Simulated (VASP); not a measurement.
The system is InP, a slab with vacuum.

```
In P
1.0
     4.19782    0.00000    0.00000
    -2.09891    3.63542    0.00000
     0.00000    0.00000   24.60000
In P
1 1
Direct
  0.33333 0.66667 0.32501
  0.66667 0.33333 0.34166
```

Base run:

```yaml
Program: VASP 6.6.1
Functional: PBE
Potentials_or_basis: VASP PAW PBE potentials, release 64 (In_d, P)
Cutoff: 400 eV
k_mesh: 5 × 5 × 1
Occupations: gaussian, width 0.01 eV
Spin: no spin polarisation
```

Its results: band gap on the k mesh 1.14 eV (least direct gap 1.29 eV); largest force 0.141 eV/Å.

**Question.** The run is repeated on the same cell with these changes: k mesh from 5 × 5 × 1 to 3 × 3 × 1. What comes out?

**Answer.** Band gap on the k mesh 0.99 eV (least direct gap 1.26 eV); largest force 0.202 eV/Å.

Caveats: some runs use coarse meshes; spin-orbit coupling is left out, which moves the levels of the heavy elements.

A k mesh can miss the band edges.

Timing: of two timed runs behind this (PBE single point; inputs of 2 atoms), the shorter took 73 s of wall time and the longer 86 s, on one MPI rank of Intel Xeon (Emerald Rapids) or Intel Xeon 8481C. The hosts were shared with other jobs, which can slow a run.
